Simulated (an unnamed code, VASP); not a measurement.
One calculation of Pd, two programs

```xyz
1
Lattice="-1.6257 1.6257 1.6257 1.6257 -1.6257 1.6257 1.6257 1.6257 -1.6257" Properties=species:S:1:pos:R:3 pbc="T T T"
Pd    0.0000    0.0000    0.0000
```

Alike in both runs: task single point; functional RPBE; k mesh 16 × 16 × 16; occupations fermi-dirac, width 0.05 eV; collinear spin.

|  | VASP | unnamed code |
| --- | --- | --- |
| version | VASP 6.6.1 | unnamed code |
| potentials or method | VASP PAW PBE potentials, release 64 (Pd) | plane waves (420 eV) with PAW, scalar-relativistic |
| plane-wave cutoff (eV) | 520 | 420 |
| valence electrons in the cell | 10 | 18 |

The unnamed code gave:

```
pressure (GPa)           : -8.9
net moment per atom (μB) : 0.00
```

Question: Estimate VASP's values.

Answer: Pressure (GPa): -9.1; net moment per atom (μB): 0.00.

VASP's potentials were made for PBE, not for RPBE. The functional is the same, so the differences come from potentials, cutoffs and numerics. VASP's potentials hold 10 valence electrons a cell and the unnamed code's 18, so a difference there can come from the potentials and not from the codes. The unnamed code's warnings: seeded moment not kept.
